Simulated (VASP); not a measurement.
Set up this calculation in VASP 6.6.1, as the native input.

* Task: single point
* Functional: PBE
* Potentials or basis: VASP PAW PBE potentials, release 64 (Ra_sv, Br)
* Cutoff: 520 eV
* k mesh: 6 × 6 × 6
* Occupations: gaussian, width 0.05 eV
* Spin: no spin polarisation
* Dipole correction: no
* Further INCAR settings: ALGO = Normal; EDIFF = 1e-07; NBANDS = 19

The structure of RaBr2 lies in POSCAR:

```
RaBr2
1.0
    0.0000000000      3.9729355715      3.9729355715
    3.9729355715      0.0000000000      3.9729355715
    3.9729355715      3.9729355715      0.0000000000
Ra Br
1 2
Direct
    0.0000000000      0.0000000000      0.0000000000
    0.2500000000      0.2500000000      0.2500000000
    0.7500000000      0.7500000000      0.7500000000
```

The input as run:

INCAR

```
SYSTEM = RaBr2
ALGO = Normal ; EDIFF = 1E-7
ENCUT = 520 ; GGA = PE
ISIF = 2 ; ISMEAR = 0
LASPH = .TRUE. ; LCHARG = .TRUE.
LELF = .TRUE. ; LREAL = .FALSE.
LVHAR = .TRUE. ; LWAVE = .FALSE.
NBANDS = 19 ; NELM = 100
PREC = Accurate ; SIGMA = 0.05
```

KPOINTS

```
k-points
0
G
  6 6 6
  0 0 0
```

Potentials or basis: VASP PAW PBE potentials, release 64 (Ra_sv, Br).

Command:

```sh
$ cat potpaw_PBE.64/Ra_sv/POTCAR potpaw_PBE.64/Br/POTCAR > POTCAR
$ mpirun -np 1 vasp_std > vasp.out
```

Results of the run:

| Quantity | Value |
| --- | --- |
| Pressure | 0.0 GPa |
| Band gap on the k mesh | 4.23 eV (least direct gap 4.37 eV) |

Caveat: spin-orbit coupling is left out, which moves the levels of the heavy elements.

It took 41 s on 1 thread of AMD EPYC 9R45 96-Core Processor (Zen 5), on a shared host, peak memory 0.24 GiB.
